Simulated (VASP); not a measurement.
Here is a VASP 6.6.1 calculation.

File POSCAR:

```
Ag
1.0
    2.9494045390      0.0000000000      0.0000000000
   -1.4747022695      2.5542592568      0.0000000000
    0.0000000000      0.0000000000      4.8217227788
Ag
2
Direct
    0.6666666667      0.3333333333      0.7500000000
    0.3333333333      0.6666666667      0.2500000000
```

The input INCAR.step1:

```
PREC = Accurate
ENCUT = 520
EDIFF = 1E-5
ISMEAR = -1
SIGMA = 0.05
LREAL = False
LASPH = True
NELM = 60
ALGO = Normal
ISIF = 2
LWAVE = True
LCHARG = False
GGA = PE
NBANDS = 18
```

INCAR.step2

```
PREC = Accurate
ENCUT = 520
EDIFF = 1E-7
ISMEAR = -1
SIGMA = 0.05
LREAL = False
LASPH = True
NELM = 60
ALGO = Normal
ISIF = 2
LWAVE = False
LCHARG = False
GGA = PE
LHFCALC = True
HFSCREEN = 0.2079
PRECFOCK = Normal
ISTART = 1
NBANDS = 18
```

The input KPOINTS:

```
Automatic mesh
0
Gamma
  6 6 4
```

Potentials or basis: VASP PAW PBE potentials, release 64 (Ag).

Command:

```sh
$ cat potpaw_PBE.64/Ag/POTCAR > POTCAR
$ cp INCAR.step1 INCAR
$ mpirun -np 1 vasp_std > vasp.out
$ cp INCAR.step2 INCAR
$ mpirun -np 1 vasp_std > vasp.out
```

(1) Estimate the pressure.

(2) What does it give for the band gap on the k mesh?

Results:

(1) -1.1 GPa.

(2) zero (bands 11 and 12 overlap by 8.96 eV).

Caveat: the k points lie up to 0.41 Å⁻¹ apart, too coarse for converged energies and pressures of a metal; the PAW data sets were made with another functional, which shifts forces and pressure a little.

Cost: the HSE06 single point behind this (2 atoms in its input) needed 1.8 h (wall time) on one MPI rank of AMD EPYC 7R43 (Zen 3). The host was shared with other jobs.
